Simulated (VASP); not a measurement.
A run of VASP 6.6.1 is set up as follows.

The input INCAR:

```
SYSTEM = K
PREC = Accurate ; ENCUT = 520
EDIFF = 1E-6 ; ISMEAR = 0
SIGMA = 0.1 ; LREAL = .False.
LASPH = .True. ; NELM = 100
ALGO = Fast ; ISIF = 2
LWAVE = .False. ; LCHARG = .False.
GGA = PE ; NBANDS = 26
```

The input KPOINTS:

```
Automatic mesh
0
Gamma
  10 6 6
  0 0 0
```

File POSCAR:

```
K
1.0
    4.9368833718      0.0000000000      0.0000000000
    0.0000000000      8.2746666880      0.0000000000
    0.0000000000      0.0000000000      7.5150772851
K
4
Direct
    0.5000000000      0.6777580554      0.2500000000
    0.5000000000      0.3222419446      0.7500000000
    0.0000000000      0.1777580554      0.2500000000
    0.0000000000      0.8222419446      0.7500000000
```

Potentials or basis: VASP PAW PBE potentials, release 64 (K_sv).

The run is started by

```sh
$ cat potpaw_PBE.64/K_sv/POTCAR > POTCAR
$ mpirun -np 1 vasp_std > vasp.out
```

Estimate the largest force.

0.004 eV/Å.

Estimate the band gap on the k mesh.

zero (bands 18 and 19 overlap by 1.44 eV).

Forces in eV/Å, atoms in the order of the input:
```
K    0.000 -0.004  0.000
K    0.000  0.004  0.000
K    0.000 -0.004  0.000
K    0.000  0.004  0.000
```

Caveat: the cell differs from its parent crystal (biaxial strain in the a-b plane: +3.0 %, then relaxed in part).

Cost: the PBE single point behind this (4 atoms in its input) needed 7.3 min on one MPI rank of Intel Xeon 6975P-C (Granite Rapids). The host was shared with other jobs.
